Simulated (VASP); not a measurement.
# MgO (P6_3mc) in VASP: notebook

MgO is run at these levels: PBE; tasks: single point, relaxation of cell and atoms.

Everything below comes from runs of VASP 6.6.1. Logs are shortened: lines on timing, memory, paths and dates and some standing lists are left out, and cuts for length are marked.

### 1 The cell of the first run

It takes space group P6_3mc (No. 186, hexagonal). Conventional cell: a = 3.313 Å, b = 3.313 Å, c = 5.126 Å, α = 90.00°, β = 90.00°, γ = 120.00°. Mg (site symmetry 3m) has 4 O at 1.99 to 2.01 Å within 2.6 Å. Within 2.6 Å of O (site symmetry 3m) lie 4 Mg at 1.99 to 2.01 Å.

### 2 Single point, PBE

Input file INCAR:

```
PREC = Accurate
ENCUT = 600
EDIFF = 1E-6
ISMEAR = 0
SIGMA = 0.02
LREAL = False
LASPH = True
NELM = 120
ALGO = Normal
ISIF = 2
LWAVE = False
LCHARG = False
GGA = PE
NBANDS = 16
GGA_COMPAT = False
```

Input file KPOINTS:

```
regular mesh
0
Gamma
  12 12 6
```

Input file POSCAR:

```
MgO
1.0
    3.3127795703      0.0000000000      0.0000000000
   -1.6563897851      2.8689512650      0.0000000000
    0.0000000000      0.0000000000      5.1262305099
Mg O
2 2
Direct
    0.3333333333      0.6666666667      0.4917356795
    0.6666666667      0.3333333333     -0.0082643205
    0.3333333333      0.6666666667      0.8832643205
    0.6666666667      0.3333333333      0.3832643205
```

Potentials or basis: VASP PAW PBE potentials, release 64 (Mg, O).

Launch:

```sh
cat potpaw_PBE.64/Mg/POTCAR potpaw_PBE.64/O/POTCAR > POTCAR
mpirun -np 1 vasp_std > vasp.out
```

OUTCAR:

```text
PREC = Accurate
   ENCUT = 600
   EDIFF = 1E-6
   ISMEAR = 0
   LREAL = False
   LASPH = True
   NELM = 120
   ISIF = 2
   GGA = PE

 ion  position               nearest neighbor table
   1  0.333  0.667  0.492-   4 1.99   4 1.99   4 1.99   3 2.01   2 3.20   2 3.20   2 3.20   2 3.20
                             2 3.20   2 3.20
   2  0.667  0.333  0.992-   3 1.99   3 1.99   3 1.99   4 2.01   1 3.20   1 3.20   1 3.20   1 3.20
                             1 3.20   1 3.20
   3  0.333  0.667  0.883-   2 1.99   2 1.99   2 1.99   1 2.01
   4  0.667  0.333  0.383-   1 1.99   1 1.99   1 1.99   2 2.01

  LATTYP: Found a hexagonal cell.
 ALAT       =     3.3127795703
 C/A-ratio  =     1.5474106867

  Lattice vectors:

 A1 = (   3.3127795703,   0.0000000000,   0.0000000000)
 A2 = (  -1.6563897851,   2.8689512650,   0.0000000000)
 A3 = (   0.0000000000,   0.0000000000,   5.1262305099)

Analysis of symmetry for initial positions (statically):
=====================================================================
 Subroutine PRICEL returns:
 Original cell was already a primitive cell.

 Routine SETGRP: Setting up the symmetry group for a
 hexagonal supercell.

 Subroutine GETGRP returns: Found 12 space group operations
 (whereof  6 operations were pure point group operations)
 out of a pool of 24 trial point group operations.

The static configuration has the point symmetry C_3v.
 The point group associated with its full space group is C_6v.

Analysis of symmetry for dynamics (positions and initial velocities):
=====================================================================
 Subroutine PRICEL returns:
 Original cell was already a primitive cell.

 Routine SETGRP: Setting up the symmetry group for a
 hexagonal supercell.

 Subroutine GETGRP returns: Found 12 space group operations
 (whereof  6 operations were pure point group operations)
 out of a pool of 24 trial point group operations.

The dynamic configuration has the point symmetry C_3v.
 The point group associated with its full space group is C_6v.

 Subroutine INISYM returns: Found 12 space group operations
 (whereof  6 operations are pure point group operations),
 and found     1 'primitive' translations

----------------------------------------------------------------------------------------

                                     Primitive cell

  volume of cell :      48.7207

  direct lattice vectors                    reciprocal lattice vectors
     3.312779570  0.000000000  0.000000000     0.301861316  0.174279712  0.000000000
    -1.656389785  2.868951265  0.000000000     0.000000000  0.348559424  0.000000000
     0.000000000  0.000000000  5.126230510     0.000000000  0.000000000  0.195075114

  length of vectors
     3.312779570  3.312779570  5.126230510     0.348559424  0.348559424  0.195075114

  position of ions in fractional coordinates (direct lattice)
     0.333333333  0.666666667  0.491735680
     0.666666667  0.333333333  0.991735680
     0.333333333  0.666666667  0.883264320
     0.666666667  0.333333333  0.383264320

  ion indices of the primitive-cell ions
   primitive index   ion index
                 1           1
                 2           2
                 3           3
                 4           4

----------------------------------------------------------------------------------------

 KPOINTS: regular mesh

Automatic generation of k-mesh.
 Grid dimensions read from file:
 generate k-points for:   12   12    6

 Generating k-lattice:

  Cartesian coordinates                     Fractional coordinates (reciprocal lattice)
     0.025155110  0.014523309  0.000000000     0.083333333  0.000000000  0.000000000
     0.000000000  0.029046619  0.000000000     0.000000000  0.083333333  0.000000000
     0.000000000  0.000000000  0.032512519     0.000000000  0.000000000  0.166666667

  Length of vectors
     0.029046619  0.029046619  0.032512519

  Shift w.r.t. Gamma in fractional coordinates (k-lattice)
     0.000000000  0.000000000  0.000000000

 Subroutine IBZKPT returns following result:
 ===========================================

 Found     76 irreducible k-points:

 Following reciprocal coordinates:
            Coordinates               Weight
  0.000000  0.000000  0.000000      1.000000
  0.083333 -0.000000  0.000000      6.000000
  0.166667 -0.000000  0.000000      6.000000
  0.250000  0.000000  0.000000      6.000000
  0.333333  0.000000  0.000000      6.000000
  0.416667  0.000000  0.000000      6.000000
[... 16 lines left out ...]
  0.250000  0.000000  0.166667     12.000000
  0.333333  0.000000  0.166667     12.000000
 [... further k-points ...]
   k-points           NKPTS =     76   k-points in BZ     NKDIM =     76   number of bands    NBANDS=     16
   number of dos      NEDOS =    301   number of ions     NIONS =      4
   total plane-waves  NPLWV =  32928
   dimension x,y,z NGX =    28 NGY =   28 NGZ =   42
   dimension x,y,z NGXF=    56 NGYF=   56 NGZF=   84
   ions per type =               2   2
   NGX,Y,Z   is equivalent  to a cutoff of  14.05, 14.05, 13.62 a.u.
   NGXF,Y,Z  is equivalent  to a cutoff of  28.10, 28.10, 27.24 a.u.
 SYSTEM =  unknown system
   PREC   = accura    normal or accurate (medium, high low for compatibility)
   ISTART =      0    job   : 0-new  1-cont  2-samecut
   ICHARG =      2    charge: 1-file 2-atom 10-const
   ISPIN  =      1    spin polarized calculation?
   LNONCOLLINEAR =      F non collinear calculations
   LSORBIT =      F    spin-orbit coupling
   LASPH  =      T    aspherical Exc in radial PAW
   ENCUT  =  600.0 eV  44.10 Ry    6.64 a.u.   6.62  6.62 10.24*2*pi/ulx,y,z
   NELM   =    120;   NELMIN=  2; NELMDL= -5     # of ELM steps
   EDIFF  = 0.1E-05   stopping-criterion for ELM
   LREAL  =      F    real-space projection
   EDIFFG = 0.1E-04   stopping-criterion for IOM
   NSW    =      0    number of steps for IOM
   IBRION =     -1    ionic relax: 0-MD 1-quasi-New 2-CG
   NFREE  =      0    steps in history (QN), initial steepest desc. (CG)
   ISIF   =      2    stress and relaxation
   ISYM   =      2    0-nonsym 1-usesym 2-fastsym
   POTIM  = 0.5000    time-step for ionic-motion
   TEBEG  =    0.0;   TEEND  =   0.0 temperature during run
   PSTRESS=    0.0 pullay stress
   NELECT =      16.0000    total number of electrons
   NUPDOWN=      -1.0000    fix difference up-down
   EMIN   =  10.00;   EMAX   =-10.00  energy-range for DOS
   EFERMI =   0.00;   METHOD = LEGACY
   ISMEAR =     0;   SIGMA  =   0.02  broadening in eV -4-tet -1-fermi 0-gaus
   EFERMI_NEDOS =   21; number of points for ismear=-14 and -15
   IALGO  =     38    algorithm
   IMIX   =      4    mixing-type and parameters
     AMIX     =   0.40;   BMIX     =  1.00
     AMIX_MAG =   1.60;   BMIX_MAG =  1.00
  volume/ion in A,a.u.               =      12.18        82.20
  Fermi-wavevector in a.u.,A,eV,Ry     =   1.129476  2.134400 17.357160  1.275715
  Thomas-Fermi vector in A             =   2.266169
   LORBIT       =      0    0 simple, 1 ext, 2 COOP (PROOUT), +10 PAW based schemes
   GGA     = PE    functional components
   LHFCALC =     F    Hartree Fock is set to
   AEXX    =    0.0000 exact exchange contribution
   IVDW    =     0    specifies the selected vdW correction
   LEPSILON=     F    determine dielectric tensor
   LRPA    =     F    only Hartree local field effects (RPA)
 non-spin polarized calculation
 Gauss-broadening in eV      SIGMA  =   0.02
  energy-cutoff  :      600.00
  volume of cell :       48.72
 maximum number of plane-waves:      1653
 NGX is ok and might be reduce to    28

 number of electron      15.9999997 magnetization

 Free energy of the ion-electron system (eV)
  ---------------------------------------------------
  ext. energy  EPLUGINS =         0.00000000
  ---------------------------------------------------
  free energy    TOTEN  =       -23.54079697 eV

  energy without entropy =      -23.54079697  energy(sigma->0) =      -23.54079697

 E-fermi :   0.9674     XC(G=0):  -9.6061

 val. band max:        0.8773818716   @ k =   0.0000   0.0000   0.0000
 cond. band min:       4.2794184929   @ k =   0.0000   0.0000   0.0000
 fundamental gap:      3.4020366212
 Fermi energy:         0.9674458127

 k-point     1 :       0.0000    0.0000    0.0000
  band No.  band energies     occupation
      1     -15.1910      2.00000
      2     -14.4735      2.00000
      3      -2.2512      2.00000
      4       0.2868      2.00000
      5       0.2868      2.00000
      6       0.5774      2.00000
[... 8 lines left out ...]
     15      17.2774      0.00000
     16      17.2774      0.00000

 k-point     2 :       0.0833   -0.0000    0.0000
  band No.  band energies     occupation
      1     -15.1576      2.00000
      2     -14.4608      2.00000
      3      -2.1836      2.00000
      4       0.1157      2.00000
      5       0.2401      2.00000
      6       0.3426      2.00000
[... 8 lines left out ...]
     15      17.3057      0.00000
     16      17.4422      0.00000

 k-point     3 :       0.1667   -0.0000    0.0000
  band No.  band energies     occupation
      1     -15.0633      2.00000
      2     -14.4278      2.00000
      3      -1.9872      2.00000
      4      -0.4036      2.00000
      5      -0.0745      2.00000
      6       0.1281      2.00000
[... 8 lines left out ...]
     15      16.2908      0.00000
     16      16.7160      0.00000

 k-point     4 :       0.2500    0.0000    0.0000
  band No.  band energies     occupation
      1     -14.9256      2.00000
      2     -14.3879      2.00000
      3      -1.6845      2.00000
      4      -1.0328      2.00000
      5      -0.4988      2.00000
      6      -0.0047      2.00000
[... 8 lines left out ...]
     15      15.6285      0.00000
     16      16.2242      0.00000

 k-point     5 :       0.3333    0.0000    0.0000
  band No.  band energies     occupation
      1     -14.7722      2.00000
      2     -14.3593      2.00000
      3      -1.5810      2.00000
      4      -1.3031      2.00000
      5      -0.8682      2.00000
      6      -0.1240      2.00000
[... 8 lines left out ...]
     15      15.2623      0.00000
     16      16.4350      0.00000

 k-point     6 :       0.4167    0.0000    0.0000
  band No.  band energies     occupation
      1     -14.6398      2.00000
      2     -14.3553      2.00000
      3      -1.9286      2.00000
      4      -1.1415      2.00000
      5      -0.9185      2.00000
      6      -0.2055      2.00000
[... 8 lines left out ...]
     15      14.9600      0.00000
     16      16.6673      0.00000
[... 267 lines left out ...]
 k-point    21 :       0.0833   -0.0000    0.1667
  band No.  band energies     occupation
      1     -15.1137      2.00000
      2     -14.5107      2.00000
      3      -2.0509      2.00000
      4       0.1073      2.00000
      5       0.2157      2.00000
      6       0.2617      2.00000
[... 8 lines left out ...]
     15      16.7773      0.00000
     16      16.8131      0.00000

 k-point    22 :       0.1667   -0.0000    0.1667
  band No.  band energies     occupation
      1     -15.0228      2.00000
      2     -14.4726      2.00000
      3      -1.8950      2.00000
      4      -0.4505      2.00000
      5      -0.1150      2.00000
      6       0.1560      2.00000
[... 8 lines left out ...]
     15      16.3348      0.00000
     16      16.5425      0.00000

 k-point    23 :       0.2500    0.0000    0.1667
  band No.  band energies     occupation
      1     -14.8906      2.00000
      2     -14.4249      2.00000
      3      -1.7000      2.00000
      4      -1.0201      2.00000
      5      -0.4843      2.00000
      6       0.0292      2.00000
[... 8 lines left out ...]
     15      15.6290      0.00000
     16      16.2282      0.00000

 k-point    24 :       0.3333    0.0000    0.1667
  band No.  band energies     occupation
      1     -14.7443      2.00000
      2     -14.3866      2.00000
      3      -1.7401      2.00000
      4      -1.3018      2.00000
      5      -0.7169      2.00000
      6      -0.0856      2.00000
[... 8 lines left out ...]
     15      15.3626      0.00000
     16      16.3894      0.00000

 [... further k-points ...]

------------------------ aborting loop because EDIFF is reached ----------------------------------------

  FORCE on cell =-STRESS in cart. coord.  units (eV):
  Direction    XX          YY          ZZ          XY          YZ          ZX
  --------------------------------------------------------------------------------------
  -------------------------------------------------------------------------------------
  Total       -0.1533777     -0.1533777     -0.1849542     -0.0000000      0.0000000      0.0000000
  in kB       -5.0438126     -5.0438126     -6.0822022     -0.0000000      0.0000000      0.0000000
  external PRESSURE =      -5.3899424 kB  Pullay stress =       0.0000000 kB

 VOLUME and BASIS-vectors are now :
 -----------------------------------------------------------------------------
  energy-cutoff  :      600.00
  volume of cell :       48.72
      direct lattice vectors                 reciprocal lattice vectors
     3.312779570  0.000000000  0.000000000     0.301861316  0.174279712  0.000000000
    -1.656389785  2.868951265  0.000000000     0.000000000  0.348559424  0.000000000
     0.000000000  0.000000000  5.126230510     0.000000000  0.000000000  0.195075114

 POSITION                                       TOTAL-FORCE (eV/Angst)
 -----------------------------------------------------------------------------------
     -0.00000      1.91263      2.52075        -0.000000      0.000000      0.001992
      1.65639      0.95632      5.08387        -0.000000      0.000000      0.001992
     -0.00000      1.91263      4.52782         0.000000      0.000000     -0.001992
      1.65639      0.95632      1.96470         0.000000     -0.000000     -0.001992
 -----------------------------------------------------------------------------------
    total drift:                               -0.000000     -0.000000     -0.001319

  FREE ENERGIE OF THE ION-ELECTRON SYSTEM (eV)
  ---------------------------------------------------
  free  energy   TOTEN  =       -23.5407969750 eV

  energy  without entropy=      -23.5407969750  energy(sigma->0) =      -23.54079697
```

Wall time 50 s (1 thread of Intel Xeon Platinum 8259CL at 2.50GHz (Skylake/Cascade Lake), shared host); peak memory 0.21 GiB.

Results:

```
Free energy            : -23.5408 eV
Pressure               : -0.5 GPa
Band gap on the k mesh : 3.40 eV
```

A k mesh can miss the band edges.

### 3 Relaxation of cell and atoms, PBE

Input file INCAR:

```
SYSTEM = MgO
  ALGO = Normal
  EDIFF = 1E-7
  EDIFFG = -0.01
  ENCUT = 600
  GGA = PE
  GGA_COMPAT = .False.
  IBRION = 2
  ISIF = 3
  ISMEAR = 0
  LASPH = .True.
  LCHARG = .False.
  LREAL = .False.
  LWAVE = .False.
  NELM = 120
  NELMIN = 4
  NSW = 80
  PREC = Accurate
  SIGMA = 0.02
```

Input file KPOINTS:

```
k-points
0
Gamma
  12 12 6
  0 0 0
```

POSCAR is that of step 2.

Potentials or basis: VASP PAW PBE potentials, release 64 (Mg, O).

Launch:

```sh
cat potpaw_PBE.64/Mg/POTCAR potpaw_PBE.64/O/POTCAR > POTCAR
mpirun -np 1 vasp_std > vasp.out
```

Wall time 83 s (1 thread of Intel Xeon Platinum 8259CL at 2.50GHz (Skylake/Cascade Lake), shared host); peak memory 0.22 GiB.

The run converged. Its results:

```
Free energy                           : -23.5412 eV
Relaxed volume                        : 12.12 Å³/atom
Relaxed cell                          : a = 3.308 Å, b = 3.308 Å, c = 5.117 Å, α = 90.00°, β = 90.00°, γ = 120.00°
Space group after relaxing (to 0.1 Å) : P6_3mc (No. 186)
Energy gained by relaxing             : 0.1 meV/atom
Ionic steps                           : 3
Pressure after relaxing               : 0.0 GPa
Largest force after relaxing          : 0.005 eV/Å
Band gap on the k mesh                : 3.43 eV
```

Forces on the atoms (eV/Å):
```
Mg   0.000  0.000 -0.005
Mg   0.000  0.000 -0.005
O    0.000  0.000  0.005
O    0.000  0.000  0.005
```

Stress tensor (GPa, compression positive):
```
 0.04  0.00  0.00
 0.00  0.04  0.00
 0.00  0.00 -0.06
```

The path:
| step | energy change (eV) | largest force (eV/Å) | pressure (GPa) | volume (Å³) |
| --- | --- | --- | --- | --- |
| 1 | 0.0000 | 0.0020 | -0.53 | 48.72 |
| 2 | -0.0004 | 0.0062 | 0.14 | 48.44 |
| 3 | -0.0004 | 0.0049 | 0.01 | 48.49 |

Final structure:
```xyz
4
Lattice="3.3079 0.0000 0.0000 -1.6540 2.8647 0.0000 0.0000 0.0000 5.1171" Properties=species:S:1:pos:R:3 pbc="T T T"
Mg    0.0000    1.9098    2.5163
Mg    1.6540    0.9549    5.0749
O     0.0000    1.9098    4.5197
O     1.6540    0.9549    1.9611
```

Levels at points of the mesh, in eV from the valence-band top:
| k point | band 6 | band 7 | band 8 | band 9 | band 10 | band 11 |
| --- | --- | --- | --- | --- | --- | --- |
| (0.00, 0.00, 0.00) | -0.30 | -0.30 | 0.00 | 3.43 | 8.39 | 10.06 |
| (0.50, 0.00, 0.00) | -1.12 | -0.74 | -0.42 | 7.81 | 7.95 | 9.13 |
| (0.00, 0.00, 0.50) | -0.45 | -0.45 | -0.45 | 5.87 | 5.87 | 12.92 |
| (0.50, 0.00, 0.50) | -0.79 | -0.66 | -0.66 | 7.34 | 7.34 | 10.68 |
